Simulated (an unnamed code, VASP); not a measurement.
# One calculation of ZrTeSe, two programs

The input INCAR:

```
SYSTEM = ZrTeSe
PREC = Accurate
ENCUT = 520
EDIFF = 1E-7
ISMEAR = 0
SIGMA = 0.01
LREAL = .False.
LASPH = .True.
NELM = 80
ALGO = Normal
ISIF = 2
LWAVE = .False.
LCHARG = .False.
LDIPOL = .True.
IDIPOL = 3
DIPOL = 0.5 0.5 0.285
GGA = PS
NBANDS = 19
```

Contents of KPOINTS:

```
regular mesh
0
Gamma
  12 12 1
  0 0 0
```

Contents of POSCAR:

```
ZrTeSe
1.0
    3.8274347994      0.0000000000      0.0000000000
   -1.9137173997      3.3146557676      0.0000000000
    0.0000000000      0.0000000000     31.6293141208
Zr Se Te
1 1 1
Direct
    0.3333333333      0.6666666667      0.2886784345
    0.6666666667      0.3333333333      0.3378524831
    0.6666666667      0.3333333333      0.2271075742
```

Input for the unnamed code:

```yaml
crystal:
  lattice:
    - [3.8274347994, 0.0, 0.0]
    - [-1.9137173997, 3.3146557676, 0.0]
    - [0.0, 0.0, 31.6293141208]
  atoms:
    - { symbol: Zr, position: [0.3333333333, 0.6666666667, 0.2886784345] }
    - { symbol: Se, position: [0.6666666667, 0.3333333333, 0.3378524831] }
    - { symbol: Te, position: [0.6666666667, 0.3333333333, 0.2271075742] }
  periodic: [true, true, false]
kpoints:
  mp_grid: { grid: [12, 12, 1] }
hamiltonian:
  xc: pbesol
scf:
  occupations: { method: fixed }
output:
  optics:
    e_range: [0.5, 15]
    de: 0.05
    sigma: 0.4
    scissors: 0.3
    scheme: gaussian
    bands: { spectra_wanted_up_to: 15 }
  write_density: true
  write_potential: true
  elf: true
  volumetric_format: npy
```

Alike in both runs: task single point; functional PBEsol; k mesh 12 × 12 × 1; no spin polarisation.

```csv
,VASP,unnamed code
version,VASP 6.6.1,unnamed code
potentials or method,"VASP PAW PBE potentials, release 64 (Zr_sv, Se, Te)","plane waves, PAW"
plane-wave cutoff (eV),520,420
occupations,"gaussian, width 0.01 eV",fixed
valence electrons in the cell,24,44
```

```tsv
	VASP	unnamed code	unnamed code less VASP
gap on the k mesh at the Fermi level (eV)	0.44	0.44	0.000
```

VASP's potentials were made for PBE, not for PBEsol. VASP's potentials hold 24 valence electrons a cell and the unnamed code's 44, so a difference there can come from the potentials and not from the codes. The unnamed code's warnings: xc potential rough in thin density.

Neither program's run includes spin-orbit coupling.

How long it took:

|  | unnamed code | VASP |
| --- | --- | --- |
| wall time | 96 s | not given |
| run on | 2 threads | 1 core |
| processor | AMD EPYC 7R13 (Zen 3) | Intel Xeon 6975P-C (Granite Rapids) |
| launch command | `dft run input.yaml --threads 2 --pin off --max-ram 20275MiB --backend cpu --events-out ev --progress --plain --runs-dir out` | `mpirun -np 1 vasp_std > vasp.out` |

Each time is that of a single run on a host shared with other jobs, which can slow it. A time includes anything else that the run computed. The unnamed code was a development build. These times show the scale of the cost.
